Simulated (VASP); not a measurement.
# SiC (F-43m) in VASP: G0W0 quasiparticle levels with PBE

Aim: the G0W0 quasiparticle levels of SiC with PBE.

Everything below comes from runs of VASP 6.6.1. Logs are shortened: lines on timing, memory, paths and dates and some standing lists are left out, and cuts for length are marked.

**1. The cell of the first run**

Symmetry: F-43m, No. 216, cubic system. Conventional cell: a = 4.356 Å, b = 4.356 Å, c = 4.356 Å, α = 90.00°, β = 90.00°, γ = 90.00°. Within 2.5 Å of Si (site symmetry -43m) lie 4 C at 1.89 Å. C (site symmetry -43m) has 4 Si at 1.89 Å within 2.5 Å.

**2. G0W0 quasiparticle levels, PBE**

POSCAR reads:

```
SiC
1.0
    0.0000000000      2.1780523476      2.1780523476
    2.1780523476      0.0000000000      2.1780523476
    2.1780523476      2.1780523476      0.0000000000
Si C
1 1
Direct
    0.0000000000      0.0000000000      0.0000000000
    0.2500000000      0.2500000000      0.2500000000
```

INCAR.step1 reads:

```
SYSTEM = SiC
PREC = Accurate
ENCUT = 500
EDIFF = 1E-8
ISMEAR = 0
SIGMA = 0.01
LREAL = .False.
LASPH = .True.
NELM = 80
ALGO = Normal
LWAVE = .True.
LCHARG = .False.
GGA = PE
```

INCAR.step2 reads:

```
SYSTEM = SiC
PREC = Accurate
ENCUT = 500
EDIFF = 1E-8
ISMEAR = 0
SIGMA = 0.01
LREAL = .False.
LASPH = .True.
NELM = 1
ALGO = Exact
LWAVE = .True.
LCHARG = .False.
GGA = PE
NBANDS = 34
LOPTICS = .True.
ISTART = 1
```

INCAR.step3 reads:

```
SYSTEM = SiC
PREC = Accurate
ENCUT = 500
EDIFF = 1E-8
ISMEAR = 0
SIGMA = 0.01
LREAL = .False.
LASPH = .True.
ALGO = EVGW0
LWAVE = .False.
LCHARG = .False.
GGA = PE
NELMGW = 1
NBANDS = 34
ENCUTGW = 150.0
NOMEGA = 96
PRECFOCK = Fast
ISTART = 1
NBANDSGW = 12
OMEGAMAX = 20
```

KPOINTS reads:

```
regular mesh
0
Gamma
  8 8 8
  0 0 0
```

Potentials or basis: VASP PAW PBE potentials, release 64 (Si_GW, C_GW).

On the command line:

```console
> cat potpaw_PBE.64/Si_GW/POTCAR potpaw_PBE.64/C_GW/POTCAR > POTCAR
> cp INCAR.step1 INCAR
> mpirun -np 1 vasp_std > vasp.out
> cp INCAR.step2 INCAR
> mpirun -np 1 vasp_std > vasp.out
> cp INCAR.step3 INCAR
> mpirun -np 1 vasp_std > vasp.out
```

OUTCAR:

```text
SYSTEM = SiC
   PREC = Accurate
   ENCUT = 500
   EDIFF = 1E-8
   ISMEAR = 0
   LREAL = .False.
   LASPH = .True.
   GGA = PE
   NELMGW = 1
   ENCUTGW = 150.0
   PRECFOCK = Fast
   ISTART = 1

 ion  position               nearest neighbor table
   1  0.000  0.000  0.000-   2 1.89   2 1.89   2 1.89   2 1.89
   2  0.250  0.250  0.250-   1 1.89   1 1.89   1 1.89   1 1.89

  LATTYP: Found a face centered cubic cell.
 ALAT       =     4.3561046952

  Lattice vectors:

 A1 = (   0.0000000000,   2.1780523476,   2.1780523476)
 A2 = (   2.1780523476,   0.0000000000,   2.1780523476)
 A3 = (   2.1780523476,   2.1780523476,   0.0000000000)

Analysis of symmetry for initial positions (statically):
=====================================================================
 Subroutine PRICEL returns:
 Original cell was already a primitive cell.

 Routine SETGRP: Setting up the symmetry group for a
 face centered cubic supercell.

 Subroutine GETGRP returns: Found 24 space group operations
 (whereof 24 operations were pure point group operations)
 out of a pool of 48 trial point group operations.

The static configuration has the point symmetry T_d .

Analysis of symmetry for dynamics (positions and initial velocities):
=====================================================================
 Subroutine PRICEL returns:
 Original cell was already a primitive cell.

 Routine SETGRP: Setting up the symmetry group for a
 face centered cubic supercell.

 Subroutine GETGRP returns: Found 24 space group operations
 (whereof 24 operations were pure point group operations)
 out of a pool of 48 trial point group operations.

The dynamic configuration has the point symmetry T_d .

 Subroutine INISYM returns: Found 24 space group operations
 (whereof 24 operations are pure point group operations),
 and found     1 'primitive' translations

----------------------------------------------------------------------------------------

                                     Primitive cell

  volume of cell :      20.6650

  direct lattice vectors                    reciprocal lattice vectors
     0.000000000  2.178052348  2.178052348    -0.229562894  0.229562894  0.229562894
     2.178052348  0.000000000  2.178052348     0.229562894 -0.229562894  0.229562894
     2.178052348  2.178052348  0.000000000     0.229562894  0.229562894 -0.229562894

  length of vectors
     3.080231170  3.080231170  3.080231170     0.397614596  0.397614596  0.397614596

  position of ions in fractional coordinates (direct lattice)
     0.000000000  0.000000000  0.000000000
     0.250000000  0.250000000  0.250000000

  ion indices of the primitive-cell ions
   primitive index   ion index
                 1           1
                 2           2

----------------------------------------------------------------------------------------

 KPOINTS: regular mesh

Automatic generation of k-mesh.
 Grid dimensions read from file:
 generate k-points for:    8    8    8

 Generating k-lattice:

  Cartesian coordinates                     Fractional coordinates (reciprocal lattice)
    -0.028695362  0.028695362  0.028695362     0.125000000  0.000000000  0.000000000
     0.028695362 -0.028695362  0.028695362     0.000000000  0.125000000  0.000000000
     0.028695362  0.028695362 -0.028695362     0.000000000  0.000000000  0.125000000

  Length of vectors
     0.049701824  0.049701824  0.049701824

  Shift w.r.t. Gamma in fractional coordinates (k-lattice)
     0.000000000  0.000000000  0.000000000

 Subroutine IBZKPT returns following result:
 ===========================================

 Found     29 irreducible k-points:

 Following reciprocal coordinates:
            Coordinates               Weight
  0.000000  0.000000  0.000000      1.000000
  0.125000  0.000000  0.000000      8.000000
  0.250000  0.000000  0.000000      8.000000
  0.375000  0.000000  0.000000      8.000000
  0.500000  0.000000  0.000000      4.000000
  0.125000  0.125000  0.000000      6.000000
[... 16 lines left out ...]
  0.500000  0.250000  0.125000     48.000000
 -0.375000  0.250000  0.125000     24.000000
 [... further k-points ...]
   k-points           NKPTS =     29   k-points in BZ     NKDIM =    512   number of bands    NBANDS=     34
   number of dos      NEDOS =    301   number of ions     NIONS =      2
   total plane-waves  NPLWV =  13824
   dimension x,y,z NGX =    24 NGY =   24 NGZ =   24
   dimension x,y,z NGXF=    48 NGYF=   48 NGZF=   48
   ions per type =               1   1
   NGX,Y,Z   is equivalent  to a cutoff of  12.95, 12.95, 12.95 a.u.
   NGXF,Y,Z  is equivalent  to a cutoff of  25.91, 25.91, 25.91 a.u.
 SYSTEM =  SiC
   PREC   = accura    normal or accurate (medium, high low for compatibility)
   ISTART =      1    job   : 0-new  1-cont  2-samecut
   ICHARG =      0    charge: 1-file 2-atom 10-const
   ISPIN  =      1    spin polarized calculation?
   LNONCOLLINEAR =      F non collinear calculations
   LSORBIT =      F    spin-orbit coupling
   LASPH  =      T    aspherical Exc in radial PAW
   ENCUT  =  500.0 eV  36.75 Ry    6.06 a.u.   5.62  5.62  5.62*2*pi/ulx,y,z
   NELM   =     60;   NELMIN=  2; NELMDL=  0     # of ELM steps
   EDIFF  = 0.1E-07   stopping-criterion for ELM
   LREAL  =      F    real-space projection
   EDIFFG = 0.1E-06   stopping-criterion for IOM
   NSW    =      0    number of steps for IOM
   IBRION =     -1    ionic relax: 0-MD 1-quasi-New 2-CG
   NFREE  =      0    steps in history (QN), initial steepest desc. (CG)
   ISIF   =      0    stress and relaxation
   ISYM   =      3    0-nonsym 1-usesym 2-fastsym
   POTIM  = 0.5000    time-step for ionic-motion
   TEBEG  =    0.0;   TEEND  =   0.0 temperature during run
   PSTRESS=    0.0 pullay stress
   NELECT =       8.0000    total number of electrons
   NUPDOWN=      -1.0000    fix difference up-down
   EMIN   =  10.00;   EMAX   =-10.00  energy-range for DOS
   EFERMI =   0.00;   METHOD = LEGACY
   ISMEAR =     0;   SIGMA  =   0.01  broadening in eV -4-tet -1-fermi 0-gaus
   EFERMI_NEDOS =   21; number of points for ismear=-14 and -15
   IALGO  =     38    algorithm
   IMIX   =      4    mixing-type and parameters
     AMIX     =   0.40;   BMIX     =  1.00
     AMIX_MAG =   1.60;   BMIX_MAG =  1.00
  volume/ion in A,a.u.               =      10.33        69.73
  Fermi-wavevector in a.u.,A,eV,Ry     =   1.193145  2.254717 19.369182  1.423595
  Thomas-Fermi vector in A             =   2.329166
   LORBIT       =      0    0 simple, 1 ext, 2 COOP (PROOUT), +10 PAW based schemes
   GGA     = PE    functional components
   LHFCALC =     T    Hartree Fock is set to
   PRECFOCK=fast      Normal, Fast or Accurate (Low or Medium for compatibility)
   ENCUT4O =  -1.0   cutoff for four orbital integrals eV
   NKREDX  =     1    reduce k-point grid by
   NKREDY  =     1    reduce k-point grid by
   NKREDZ  =     1    reduce k-point grid by
   AEXX    =    1.0000 exact exchange contribution
   HFSCREEN=    0.0000 screening length (either q_TF or 0.3 A-1)
   HFSCREENC=   0.0000 screening length for correlation (either q_TF or 0.3 A-1)
   ENCUTFOCK=  -1.0 apply spherical cutoff to Coloumb kernel
   IVDW    =     0    specifies the selected vdW correction
   LEPSILON=     F    determine dielectric tensor
   LRPA    =     F    only Hartree local field effects (RPA)
   LRPAFORCE           =     F    calculate RPA forces
   ENCUTGW             = 150.0    cutoff for response function in eV
   ENCUTGWSOFT         = 120.0    soft cutoff for Coulomb kernel in GW response function in eV
   ENCUTLF             =  -1.0    cutoff for local field effects
   NELMGW              =     1    number of iterations in solving QP/BSE equation
   NELMHF              =     1    number of iterations in the inner HF iteration
   NKREDLFX            =     1    NKREDLFY  =   1   NKREDLFZ  =   1
 non-spin polarized calculation
 Gauss-broadening in eV      SIGMA  =   0.01
  energy-cutoff  :      500.00
  volume of cell :       20.66
 maximum number of plane-waves:       544
 NGX is ok and might be reduce to    24
  NGX = 14; NGY = 14; NGZ = 14
   NGX = 11   NGY = 11   NGZ = 11
 maximum number of plane-waves:        92
 NGX is ok and might be reduce to    14

 QP shifts <psi_nk| G(iteration)W_0 |psi_nk>: iteration 1
 for sc-GW calculations column KS-energies equals QP-energies in previous step
 and V_xc(KS)=  KS-energies - (<T + V_ion + V_H > + <T+V_H+V_ion>^1  + <V_x>^1)

 k-point   1 :       0.0000    0.0000    0.0000
  band No.  KS-energies  QP-energies   sigma(KS)   V_xc(KS)     V^pw_x(r,r')   Z            occupation Imag(sigma)

      1      -7.6343      -8.4255     -13.8522     -12.7420     -21.7028       0.7127       2.0000       1.3535
      2       7.7832       7.5471     -15.1071     -14.8084     -17.3854       0.7905       2.0000       0.0336
      3       7.7832       7.5471     -15.1071     -14.8084     -17.3854       0.7905       2.0000       0.0336
      4       7.7832       7.5471     -15.1071     -14.8084     -17.3854       0.7905       2.0000       0.0336
      5      14.0272      14.8668     -12.1074     -13.1825      -7.4338       0.7809       0.0000      -0.0646
      6      15.0953      15.9646     -10.4561     -11.5497      -5.7821       0.7950       0.0000      -0.0640
      7      15.0953      15.9646     -10.4561     -11.5497      -5.7821       0.7950       0.0000      -0.0640
      8      15.0953      15.9646     -10.4561     -11.5497      -5.7821       0.7950       0.0000      -0.0640
      9      22.2851      23.2846     -10.1617     -11.4325      -4.5166       0.7865       0.0000      -0.2434
     10      22.2851      23.2846     -10.1617     -11.4325      -4.5166       0.7865       0.0000      -0.2434
     11      24.2659      24.7659      -9.1569      -9.7986      -2.9184       0.7792       0.0000      -0.3890
     12      25.0593      25.6095      -9.5624     -10.2763      -2.9649       0.7706       0.0000      -0.6940

 k-point   2 :       0.1250    0.0000    0.0000
  band No.  KS-energies  QP-energies   sigma(KS)   V_xc(KS)     V^pw_x(r,r')   Z            occupation Imag(sigma)
[... 353 lines left out ...]
      1      -3.4152      -4.0472     -14.8503     -13.9830     -21.6818       0.7287       2.0000       0.7504
      2      -0.0536      -0.7445     -13.1821     -12.2451     -17.8057       0.7373       2.0000       0.2724
      3       4.0704       3.5258     -14.0785     -13.3645     -17.3055       0.7627       2.0000       0.0670
      4       5.5218       5.0646     -14.2116     -13.6244     -16.9192       0.7785       2.0000       0.0450
      5      13.0333      13.7699     -10.5920     -11.5118      -6.2909       0.8009       0.0000      -0.0544
      6      15.0640      15.8906     -10.7173     -11.7599      -5.9840       0.7929       0.0000      -0.0682
      7      17.9378      18.9723     -11.2950     -12.6374      -5.8045       0.7706       0.0000      -0.1394
      8      18.7928      19.8698     -11.6072     -13.0152      -5.9089       0.7649       0.0000      -0.1737
      9      21.2090      22.0076     -10.2978     -11.3473      -4.0062       0.7609       0.0000      -0.2912
     10      24.0024      24.8541     -10.4141     -11.5256      -3.8464       0.7663       0.0000      -0.4709
     11      27.1150      27.7969      -9.8266     -10.7098      -3.1202       0.7721       0.0000      -0.6728
     12      29.2155      30.3635     -11.2331     -12.7449      -4.1894       0.7593       0.0000      -0.8555

 [... further k-points ...]
```

Wall time 6.7 min (1 thread of Intel Xeon Platinum 8559C (Emerald Rapids), shared host); peak memory 0.46 GiB.

What came out:

```
Quasiparticle gap                                   : 2.05 eV
Least direct quasiparticle gap                      : 5.54 eV
Band gap of the starting levels on the mesh         : 1.35 eV
Least direct gap of the starting levels on the mesh : 4.54 eV
```

Caveat: bands, screening cutoff and mesh are small and nothing is extrapolated, so the quasiparticle values aren't converged.
